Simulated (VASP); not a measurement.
Write the native input for VASP 6.6.1 that does the following.

```
Task                   : single point
Functional             : PBEsol
Potentials or basis    : VASP PAW PBE potentials, release 64 (N_h)
Cutoff                 : 1000 eV
k mesh                 : 1 × 1 × 1
Occupations            : gaussian, width 0.01 eV
Spin                   : no spin polarisation
Dipole correction      : no
Further INCAR settings : ALGO = Normal; EDIFF = 1e-06; NBANDS = 12; NELMDL = -8
```

The structure of N2 lies in POSCAR:

```
N
1.0
   10.0000000000      0.0000000000      0.0000000000
    0.0000000000     10.5000000000      0.0000000000
    0.0000000000      0.0000000000     11.0000000000
N
2
Direct
    0.5000000000      0.5000000000      0.4500092983
    0.5000000000      0.5000000000      0.5499907017
```

These files were run (other wordings do the same):

INCAR

```
SYSTEM = N
ALGO     = Normal         ! electronic algorithm
EDIFF    = 1E-6           ! SCF threshold, eV
ENCUT    = 1000           ! plane-wave cutoff, eV
GGA      = PS             ! functional
GGA_COMPAT= .False.      
ISIF     = 2              ! what is computed and relaxed
ISMEAR   = 0              ! smearing method
LASPH    = .True.         ! aspherical terms in the spheres
LCHARG   = .False.        ! write CHGCAR
LREAL    = .False.        ! projectors in reciprocal space
LWAVE    = .False.        ! write WAVECAR
NBANDS   = 12             ! bands
NELM     = 120            ! most SCF steps
NELMDL   = -8           
PREC     = Accurate       ! precision mode
SIGMA    = 0.01           ! smearing width, eV
```

KPOINTS

```
k-points
0
Gamma
  1 1 1
  0 0 0
```

Potentials or basis: VASP PAW PBE potentials, release 64 (N_h).

The run is started by

```bash
$ cat potpaw_PBE.64/N_h/POTCAR > POTCAR
$ mpirun -np 1 vasp_gam > vasp.out
```

It gave:

* Largest force: 0.229 eV/Å
* Gap between the frontier levels: 8.24 eV

Caveat: the PAW data sets were made with another functional, which shifts forces and pressure a little.

It took 2.7 min on 1 thread of AMD EPYC 7R43 64-Core Processor (Zen 3), with other jobs on the host, peak memory 1.7 GiB.
